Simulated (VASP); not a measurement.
A run of VASP 6.6.1 is set up as follows.

Contents of POSCAR:

```
Sc2Al
1.0
    4.8635883816      0.0000000000      0.0000000000
   -2.4317941908      4.2119910921      0.0000000000
    0.0000000000      0.0000000000      6.2865902310
Sc Al
4 2
Direct
    0.0000000000      0.0000000000      0.0000000000
    0.0000000000      0.0000000000      0.5000000000
    0.3333333340      0.6666666660      0.7500000000
    0.6666666660      0.3333333340      0.2500000000
    0.3333333326      0.6666666674      0.2500000000
    0.6666666674      0.3333333326      0.7500000000
```

INCAR.step1

```
  ALGO = Normal
  EDIFF = 1E-4
  ENCUT = 520
  GGA = PE
  ISMEAR = 0
  LASPH = T
  LCHARG = F
  LREAL = F
  LWAVE = T
  NBANDS = 34
  NELM = 100
  PREC = Accurate
  SIGMA = 0.1
```

Contents of INCAR.step2:

```
  ALGO = Normal
  EDIFF = 1E-7
  ENCUT = 520
  ISIF = 2
  ISMEAR = 0
  ISTART = 1
  LASPH = T
  LCHARG = F
  LMIXTAU = T
  LREAL = F
  LWAVE = F
  METAGGA = R2SCAN
  NBANDS = 34
  NELM = 100
  PREC = Accurate
  SIGMA = 0.1
```

File KPOINTS:

```
k-points
0
Gamma
  12 12 6
```

Potentials or basis: VASP PAW PBE potentials, release 64 (Sc_sv, Al).

Run with:

```bash
$ cat potpaw_PBE.64/Sc_sv/POTCAR potpaw_PBE.64/Al/POTCAR > POTCAR
$ cp INCAR.step1 INCAR
$ mpirun -np 1 vasp_std > vasp.out
$ cp INCAR.step2 INCAR
$ mpirun -np 1 vasp_std > vasp.out
```

Problem. What does it give for the band gap on the k mesh?

Solution. Zero (bands 25 and 26 overlap by 0.72 eV).

Problem. Predict the pressure.

Solution. -0.3 GPa.

Stress tensor (GPa, compression positive):
```
 0.65  0.00  0.00
 0.00  0.65  0.00
 0.00  0.00 -2.32
```

Caveat: the cell differs from its parent crystal (uniaxial strain along c: +2.0 %); the PAW data sets were made with another functional, which shifts forces and pressure a little.

The r2SCAN single point behind this (6 atoms in its input) took 12 min (wall time) on one MPI rank of Intel Xeon 6975P-C (Granite Rapids). The host was shared with other jobs, which can slow a run.
